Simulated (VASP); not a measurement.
Here is a VASP 6.6.1 calculation.

Contents of INCAR:

```
PREC     = Accurate       # precision mode
ENCUT    = 520            # plane-wave cutoff, eV
EDIFF    = 1E-6           # SCF threshold, eV
ISMEAR   = 0              # smearing method
SIGMA    = 0.15           # smearing width, eV
LREAL    = F              # projectors in reciprocal space
LASPH    = T              # aspherical terms in the spheres
NELM     = 100            # most SCF steps
ALGO     = Normal         # electronic algorithm
ISIF     = 2              # what is computed and relaxed
LWAVE    = F              # write WAVECAR
LCHARG   = T              # write CHGCAR
GGA      = PE             # functional
LELF     = T              # ELF
LVHAR    = T            
NBANDS   = 12             # bands
```

The input KPOINTS:

```
Automatic mesh
0
Gamma
  20 20 20
```

POSCAR

```
Ag
1.0
    0.0000000000      2.0431000000      1.9818070000
    2.0431000000      0.0000000000      1.9818070000
    2.0431000000      2.0431000000      0.0000000000
Ag
1
Direct
    0.0000000000      0.0000000000      0.0000000000
```

Potentials or basis: VASP PAW PBE potentials, release 64 (Ag).

Launch:

```sh
$ cat potpaw_PBE.64/Ag/POTCAR > POTCAR
$ mpirun -np 1 vasp_std > vasp.out
```

Q: Predict the pressure.

A: 8.4 GPa.

Q: Predict the band gap on the k mesh.

A: Zero (an odd number of electrons rules out a gap without spin polarisation).

Stress tensor (GPa, compression positive):
```
7.99 0.00 0.00
0.00 7.99 0.00
0.00 0.00 9.20
```

Caveat: the cell differs from its parent crystal (strain +0.000 along x and y, -0.030 along z); the cell stands under pressure.

The PBE single point behind this needed 62 s of wall time on one MPI rank of Intel Xeon Platinum 8488C (Sapphire Rapids). The host was shared with other jobs.
